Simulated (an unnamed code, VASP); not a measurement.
## One calculation of ZnSe, two programs

```
Zn Se
1.0
     4.14620    0.00000    0.00000
    -2.07310    3.59071    0.00000
     0.00000    0.00000   28.00000
Zn Se
1 1
Direct
  0.33333 0.66667 0.50031
  0.66667 0.33333 0.49969
```

Change from the starting cell: biaxial strain +0.020, atoms relaxed.

Alike in both runs: functional PBE; dispersion D3(BJ); k mesh 9 × 9 × 1; occupations gaussian, width 0.02 eV; no spin polarisation.

The unnamed code relaxed the structure, and its values are those at the end. VASP's run is a single point on that final structure, the one shown.

|  | VASP | unnamed code |
| --- | --- | --- |
| version | VASP 6.6.1 | unnamed code |
| potentials or method | VASP PAW PBE potentials, release 64 (Zn, Se), cutoff 400 eV | scalar-relativistic, plane waves, PAW |
| valence electrons in the cell | 18 | 28 |

```tsv
	VASP	unnamed code	unnamed code less VASP
gap on the k mesh at the Fermi level (eV)	1.50	1.50	0.000
least direct gap on the mesh (eV)	1.64	1.64	+0.001
```

VASP's potentials hold 18 valence electrons a cell and the unnamed code's 28, so a difference there can come from the potentials and not from the codes. The unnamed code's warnings: stress scf threshold loose.
